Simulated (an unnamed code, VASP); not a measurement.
# Pd: VASP beside the unnamed code

File INCAR:

```
PREC = Accurate
ENCUT = 520
EDIFF = 1E-7
ISMEAR = -1
SIGMA = 0.1
LREAL = F
LASPH = T
NELM = 60
ALGO = Normal
ISIF = 2
LWAVE = F
LCHARG = T
LELF = T
LVHAR = T
NBANDS = 17
```

KPOINTS

```
regular mesh
0
Gamma
  15 15 8
```

POSCAR

```
Pd
1.0
    2.7348799196      0.0000000000      0.0000000000
   -1.3674399598      2.3684754867      0.0000000000
    0.0000000000      0.0000000000      4.5708131814
Pd
2
Direct
    0.3333333333      0.6666666667      0.2500000000
    0.6666666667      0.3333333333      0.7500000000
```

Input for the unnamed code:

```yaml
crystal:
  lattice:
    - [2.7348799196, 0.0, 0.0]
    - [-1.3674399598, 2.3684754867, 0.0]
    - [0.0, 0.0, 4.5708131814]
  atoms:
    - { symbol: Pd, position: [0.3333333333, 0.6666666667, 0.25] }
    - { symbol: Pd, position: [0.6666666667, 0.3333333333, 0.75] }
hamiltonian:
  xc: lda
  pseudopotentials:
    kind: paw
    paw:
      Pd: "pseudopotentials/Pd.paw"
basis:
  ecutwfc: 420
  fft_grid_basis: typed
kpoints:
  mp_grid: { grid: [15, 15, 8], shift: [0, 0, 0] }
magnetization:
  spin_polarized: false
scf:
  occupations: { method: fermi_dirac, width: 0.1 }
  lower_state_search: "off"
output:
  stress: true
```

Alike in both runs: task single point; functional LDA; k mesh 15 × 15 × 8; occupations fermi-dirac, width 0.1 eV; no spin polarisation.

|  | VASP | unnamed code |
| --- | --- | --- |
| version | VASP 6.6.1 | unnamed code |
| potentials or method | VASP PAW LDA potentials, release 64 (Pd), cutoff 520 eV | plane waves (420 eV) with PAW, scalar-relativistic |
| valence electrons in the cell | 20 | 36 |

|  | VASP | unnamed code | unnamed code less VASP |
| --- | --- | --- | --- |
| pressure (GPa) | -7.6 | -7.8 | -0.25 |
| traceless stress, the component that is largest in VASP (GPa) | -0.22 | -0.15 | +0.076 |

LDA's correlation is that of Perdew and Zunger in VASP and of Perdew and Wang (1992) in the unnamed code. VASP's potentials hold 20 valence electrons a cell and the unnamed code's 36, so a difference there can come from the potentials and not from the codes.

How long it took:

- unnamed code: 0.91 s of wall time on 2 threads of an Intel Xeon 6975P-C (Granite Rapids), started by `dft run input.yaml --threads 2 --pin off --max-ram 5120MiB --backend cpu --events-out ev --progress --plain --runs-dir out`.

Each run was timed once on a host shared with other jobs, which can slow it. A run may also have computed things that aren't shown. The unnamed code was a development build.
